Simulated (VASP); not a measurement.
## CdBr: single point with PBE

CdBr:

```
Cd Br
1.0
     0.00000    3.07239    3.07239
     3.07239    0.00000    3.07239
     3.07239    3.07239    0.00000
Cd Br
1 1
Direct
  0.00218 0.00518 0.01699
  0.49803 0.50498 0.49740
```

This cell differs from its parent crystal: atoms moved at random.

```
Program                : VASP 6.6.1
Task                   : single point
Functional             : PBE
Potentials or basis    : VASP PAW PBE potentials, release 64 (Cd, Br)
Cutoff                 : 520 eV
k mesh                 : 8 × 8 × 8
Occupations            : fermi-dirac, width 0.05 eV
Spin                   : no spin polarisation
Dipole correction      : no
Further INCAR settings : ALGO = Normal; EDIFF = 1e-06; NBANDS = 16
```

```
Pressure               : 1.3 GPa
Largest force          : 0.108 eV/Å
Band gap on the k mesh : zero (an odd number of electrons rules out a gap without spin polarisation)
```

Forces in eV/Å, atoms in the order of the input:
```
Cd  -0.068 -0.082 -0.015
Br   0.068  0.082  0.015
```

Stress tensor (GPa, compression positive):
```
 1.28 -0.02  0.00
-0.02  1.32  0.00
 0.00  0.00  1.21
```

Levels at points of the mesh, in eV from the Fermi level:
| k point | band 7 | band 8 | band 9 | band 10 | band 11 | band 12 |
| --- | --- | --- | --- | --- | --- | --- |
| (0.00, 0.00, 0.00) | -3.59 | -3.59 | -3.59 | -2.62 | 6.81 | 6.85 |
| (0.50, 0.00, 0.00) | -6.04 | -3.28 | -3.28 | 1.32 | 1.94 | 3.90 |
| (0.00, 0.50, 0.00) | -6.04 | -3.28 | -3.28 | 1.32 | 1.94 | 3.90 |
| (0.00, 0.00, 0.50) | -6.03 | -3.28 | -3.27 | 1.30 | 1.95 | 3.89 |
| (0.50, 0.50, 0.50) | -6.03 | -3.28 | -3.27 | 1.29 | 1.96 | 3.88 |
| (0.50, 0.50, 0.00) | -5.41 | -4.30 | -4.29 | -1.78 | 4.30 | 5.47 |
| (0.00, 0.50, 0.50) | -5.41 | -4.30 | -4.29 | -1.78 | 4.32 | 5.47 |
| (0.50, 0.00, 0.50) | -5.42 | -4.30 | -4.29 | -1.78 | 4.32 | 5.47 |

Wall time 3.6 min on 1 thread of AMD EPYC 7R43 64-Core Processor (Zen 3), with other jobs on the host, peak memory 0.35 GiB.

Caveat: the cell differs from its parent crystal (atoms moved at random); an odd number of electrons without spin polarisation forces a metal; a magnetic or distorted state may lie lower.
